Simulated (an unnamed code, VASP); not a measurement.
**One calculation of MgO, two programs**

```xyz
2
Lattice="2.6233 0.0000 0.0000 0.0000 2.6233 0.0000 0.0000 0.0000 2.6233" Properties=species:S:1:pos:R:3 pbc="T T T"
Mg    0.0000    0.0000    0.0000
O     1.3117    1.3117    1.3117
```

Alike in both runs: task single point; functional r2SCAN; k mesh 6 × 6 × 6; occupations gaussian, width 0.2 eV; no spin polarisation.

```csv
,VASP,unnamed code
version,VASP 6.6.1,unnamed code
potentials or method,"VASP PAW PBE potentials, release 64 (Mg_sv, O)",plane waves
plane-wave cutoff (eV),920,500
valence electrons in the cell,16,16
```

```tsv
	VASP	unnamed code	unnamed code less VASP
gap on the k mesh at the Fermi level (eV)	3.51	3.49	-0.025
pressure (GPa)	0.7	0.0	-0.66
```

VASP's potentials were made for PBE, not for r2SCAN.

How long it took:

- unnamed code: 3 s of wall time on 4 threads of an Intel Xeon at 2.5 GHz (Skylake/Cascade Lake), started by `dft run input.yaml --threads 4 --pin off --max-ram 3686MiB --backend cpu --events-out ev --progress --plain --runs-dir out`.

Each time is that of a single run on a host shared with other jobs, which can slow it. A time includes anything else that the run computed. The unnamed code was a development build. These times show the scale of the cost.
